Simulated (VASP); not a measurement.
The system is Ni.

```
CELL_PARAMETERS angstrom
0.00000 1.76194 1.76194
1.76194 0.00000 1.76194
1.76194 1.76194 0.00000
ATOMIC_POSITIONS crystal
Ni 0.00000 0.00000 0.00000
```

```yaml
Program: VASP 6.6.1
Task: relaxation of cell and atoms
Functional: BLYP
Potentials_or_basis: VASP PAW PBE potentials, release 64 (Ni)
Cutoff: 600 eV
k_mesh: 15 × 15 × 15
Occupations: fermi-dirac, width 0.1 eV
Spin: no spin polarisation
```

At the start: pressure 7.9 GPa; volume 10.94 Å³/atom.

Q: How do energy, volume and symmetry change on relaxing?

A: Over 3 steps the energy falls by 11.2 meV/atom and the volume is 11.42 Å³/atom (+4.3 %); space group Fm-3m (No. 225, to 0.1 Å) before and after.

Step by step:
```
step  energy change (eV)  largest force (eV/Å)  pressure (GPa)  volume (Å³)
   1              0.0000                0.0000            7.95        10.94
   2             -0.0041                0.0000           -5.42        11.82
   3             -0.0112                0.0000           -0.05        11.42
```

Final structure:
```yaml
crystal:
  lattice:
    - [0.00000, 1.78711, 1.78711]
    - [1.78711, 0.00000, 1.78711]
    - [1.78711, 1.78711, 0.00000]
  atoms:
    - { symbol: Ni, position: [0.00000, 0.00000, 0.00000] }
```

Caveat: the PAW data sets were made with another functional, which shifts forces and pressure a little; the run has no spin polarisation.

Time and hardware: the BLYP cell relaxation behind this needed 62 s (wall time) on one MPI rank of Intel Xeon Platinum 8259CL (Skylake/Cascade Lake). The command was `mpirun -np 1 vasp_std > vasp.out`. The host was shared with other jobs.
